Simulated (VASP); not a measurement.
# KAsF5 (P1) in VASP: single point with PBE

Aim: the single point of KAsF5 with PBE.

All numbers are computed with VASP 6.6.1; they aren't measurements. Logs are shortened: lines on timing, memory, paths and dates and some standing lists are left out, and cuts for length are marked.

### 1 The cell of the first run

The typed cell holds 7 atoms: a = 4.864 Å, b = 4.864 Å, c = 4.864 Å, α = 97.70°, β = 97.70°, γ = 97.70°.

### 2 Single point, PBE

INCAR reads:

```
PREC = Accurate ; ENCUT = 520
EDIFF = 1E-6 ; ISMEAR = 1
SIGMA = 0.15 ; LREAL = F
LASPH = T ; NELM = 120
ALGO = Normal ; ISIF = 2
LWAVE = F ; LCHARG = F
GGA = PE ; NBANDS = 34
GGA_COMPAT = F
```

KPOINTS reads:

```
Automatic mesh
0
Gamma
  3 3 3
```

POSCAR reads:

```
KAsF5
1.0
    3.6625921600      2.1145987400      2.4028728500
   -3.6625921600      2.1145987400      2.4028728500
    0.0000000000     -4.2291969800      2.4028732900
F As K
5 1 1
Direct
    0.9427098313      0.2872448231      0.2464421893
    0.2851499265      0.9428111934      0.2480499352
    0.0612902671      0.6952385470      0.7369166988
    0.7498516133      0.7517595517      0.1107858252
    0.6956332841      0.0617704627      0.7359959877
   -0.0100940430     -0.0096410851     -0.0094495189
    0.4997873231      0.5000387843      0.5000488360
```

Potentials or basis: VASP PAW PBE potentials, release 64 (F, As, K_sv).

Command:

```sh
cat potpaw_PBE.64/F/POTCAR potpaw_PBE.64/As/POTCAR potpaw_PBE.64/K_sv/POTCAR > POTCAR
mpirun -np 1 vasp_std > vasp.out
```

OUTCAR:

```text
PREC = Accurate
   ENCUT = 520
   EDIFF = 1E-6
   ISMEAR = 1
   LREAL = F
   LASPH = T
   NELM = 120
   ISIF = 2
   GGA = PE

 ion  position               nearest neighbor table
   1  0.943  0.287  0.246-   6 1.84   7 2.82
   2  0.285  0.943  0.248-   6 1.84   7 2.82
   3  0.061  0.695  0.737-   6 1.86   7 2.77   7 2.80
   4  0.750  0.752  0.111-   6 1.75   7 2.72
   5  0.696  0.062  0.736-   6 1.86   7 2.77   7 2.80
   6  0.990  0.990  0.991-   4 1.75   2 1.84   1 1.84   5 1.86   3 1.86
   7  0.500  0.500  0.500-   4 2.72   5 2.77   3 2.77   3 2.80   5 2.80   1 2.82   2 2.82

  LATTYP: Found a trigonal (rhomboedric) cell.
 ALAT       =     4.8641450528
 COS(alpha) =    -0.1339504654

  Lattice vectors:

 A1 = (   3.6625921600,   2.1145987400,   2.4028728500)
 A2 = (  -3.6625921600,   2.1145987400,   2.4028728500)
 A3 = (   0.0000000000,  -4.2291969800,   2.4028732900)

Analysis of symmetry for initial positions (statically):
=====================================================================
 Subroutine PRICEL returns:
 Original cell was already a primitive cell.

 Routine SETGRP: Setting up the symmetry group for a
 trigonal (rhombohedral) supercell.

 Subroutine GETGRP returns: Found  1 space group operations
 (whereof  1 operations were pure point group operations)
 out of a pool of 12 trial point group operations.

The static configuration has the point symmetry C_1 .

Analysis of symmetry for dynamics (positions and initial velocities):
=====================================================================
 Subroutine PRICEL returns:
 Original cell was already a primitive cell.

 Routine SETGRP: Setting up the symmetry group for a
 trigonal (rhombohedral) supercell.

 Subroutine GETGRP returns: Found  1 space group operations
 (whereof  1 operations were pure point group operations)
 out of a pool of 12 trial point group operations.

The dynamic configuration has the point symmetry C_1 .

 Subroutine INISYM returns: Found  1 space group operations
 (whereof  1 operations are pure point group operations),
 and found     1 'primitive' translations

----------------------------------------------------------------------------------------

                                     Primitive cell

  volume of cell :     111.6602

  direct lattice vectors                    reciprocal lattice vectors
     3.662592160  2.114598740  2.402872850     0.136515336  0.078817176  0.138722821
[... 90 lines left out ...]
   NFREE  =      0    steps in history (QN), initial steepest desc. (CG)
   ISIF   =      2    stress and relaxation
   ISYM   =      2    0-nonsym 1-usesym 2-fastsym
   POTIM  = 0.5000    time-step for ionic-motion
   TEBEG  =    0.0;   TEEND  =   0.0 temperature during run
   PSTRESS=    0.0 pullay stress
   NELECT =      49.0000    total number of electrons
   NUPDOWN=      -1.0000    fix difference up-down
   EMIN   =  10.00;   EMAX   =-10.00  energy-range for DOS
   EFERMI =   0.00;   METHOD = LEGACY
   ISMEAR =     1;   SIGMA  =   0.15  broadening in eV -4-tet -1-fermi 0-gaus
   EFERMI_NEDOS =   21; number of points for ismear=-14 and -15
   IALGO  =     38    algorithm
   IMIX   =      4    mixing-type and parameters
     AMIX     =   0.40;   BMIX     =  1.00
     AMIX_MAG =   1.60;   BMIX_MAG =  1.00
  volume/ion in A,a.u.               =      15.95       107.65
  Fermi-wavevector in a.u.,A,eV,Ry     =   1.244058  2.350929 21.057473  1.547681
  Thomas-Fermi vector in A             =   2.378342
   LORBIT       =      0    0 simple, 1 ext, 2 COOP (PROOUT), +10 PAW based schemes
   GGA     = PE    functional components
   LHFCALC =     F    Hartree Fock is set to
   AEXX    =    0.0000 exact exchange contribution
   IVDW    =     0    specifies the selected vdW correction
   LEPSILON=     F    determine dielectric tensor
   LRPA    =     F    only Hartree local field effects (RPA)
 non-spin polarized calculation
 Methfessel and Paxton  Order N= 1 SIGMA  =   0.15
  energy-cutoff  :      520.00
  volume of cell :      111.66
 maximum number of plane-waves:      3014
   NGX = 19   NGY = 19   NGZ = 19

 number of electron      48.9999968 magnetization

 Free energy of the ion-electron system (eV)
  ---------------------------------------------------
  ext. energy  EPLUGINS =         0.00000000
  ---------------------------------------------------
  free energy    TOTEN  =       -30.25547626 eV

  energy without entropy =      -30.24787695  energy(sigma->0) =      -30.25294316

 E-fermi :  -0.2313     XC(G=0):  -8.5156

 val. band max:       -0.2969326626   @ k =   0.3333   0.3333  -0.3333
 cond. band min:      -0.1713670400   @ k =  -0.3333   0.3333   0.3333
 fundamental gap:      0.1255656225
 Fermi energy:        -0.2313138809

 k-point     1 :       0.0000    0.0000    0.0000
  band No.  band energies     occupation
      1     -28.2985      2.00000
      2     -24.6717      2.00000
      3     -23.3941      2.00000
      4     -23.2280      2.00000
      5     -23.2246      2.00000
      6     -22.8399      2.00000
[... 507 lines left out ...]
     33       9.9506      0.00000
     34      10.1594      0.00000

------------------------ aborting loop because EDIFF is reached ----------------------------------------

  FORCE on cell =-STRESS in cart. coord.  units (eV):
  Direction    XX          YY          ZZ          XY          YZ          ZX
  --------------------------------------------------------------------------------------
  -------------------------------------------------------------------------------------
  Total        1.3933002      1.9382938      2.2363566     -0.0075516     -0.2198162      0.0073579
  in kB       19.9920225     27.8119619     32.0887705     -0.1083555     -3.1540729      0.1055758
  external PRESSURE =      26.6309183 kB  Pullay stress =       0.0000000 kB

 VOLUME and BASIS-vectors are now :
 -----------------------------------------------------------------------------
  energy-cutoff  :      520.00
  volume of cell :      111.66
      direct lattice vectors                 reciprocal lattice vectors
     3.662592160  2.114598740  2.402872850     0.136515336  0.078817176  0.138722821
    -3.662592160  2.114598740  2.402872850    -0.136515336  0.078817176  0.138722821
     0.000000000 -4.229196980  2.402873290     0.000000000 -0.157634322  0.138722837

 POSITION                                       TOTAL-FORCE (eV/Angst)
 -----------------------------------------------------------------------------------
      2.40070      1.55861      3.54759        -0.093686     -0.040152      0.086296
     -2.40875      1.54759      3.54667         0.098333     -0.039507      0.091580
     -2.32189     -1.51681      3.58856         0.068864      0.029905     -0.056305
     -0.00699      2.70677      3.87438        -0.000677     -0.247383     -0.130044
      2.32158     -1.51107      3.58845        -0.068779      0.034847     -0.060133
     -0.00166     -0.00177      7.13849        -0.003228      0.258035      0.071296
     -0.00092     -0.00057      3.60401        -0.000828      0.004254     -0.002689
 -----------------------------------------------------------------------------------
    total drift:                               -0.000320      0.001053     -0.000808

  FREE ENERGIE OF THE ION-ELECTRON SYSTEM (eV)
  ---------------------------------------------------
  free  energy   TOTEN  =       -30.2554762581 eV

  energy  without entropy=      -30.2478769523  energy(sigma->0) =      -30.25294316
```

Wall time 43 s (1 thread of Intel Xeon 8481C, shared host); peak memory 0.22 GiB.

What came out:

| Quantity | Value |
| --- | --- |
| Free energy | -30.2555 eV |
| Pressure | 2.7 GPa |
| Largest force | 0.279 eV/Å |
| Band gap on the k mesh | zero (an odd number of electrons rules out a gap without spin polarisation) |

Forces on the atoms (eV/Å):
```
F   -0.094 -0.040  0.086
F    0.098 -0.040  0.092
F    0.069  0.030 -0.056
F   -0.001 -0.247 -0.130
F   -0.069  0.035 -0.060
As  -0.003  0.258  0.071
K   -0.001  0.004 -0.003
```

Caveat: the k points lie up to 0.44 Å⁻¹ apart, too coarse for converged energies and pressures of a metal; an odd number of electrons without spin polarisation forces a metal; a magnetic or distorted state may lie lower.

The gap in the log of VASP goes by the Fermi energy; the results here count the filled bands.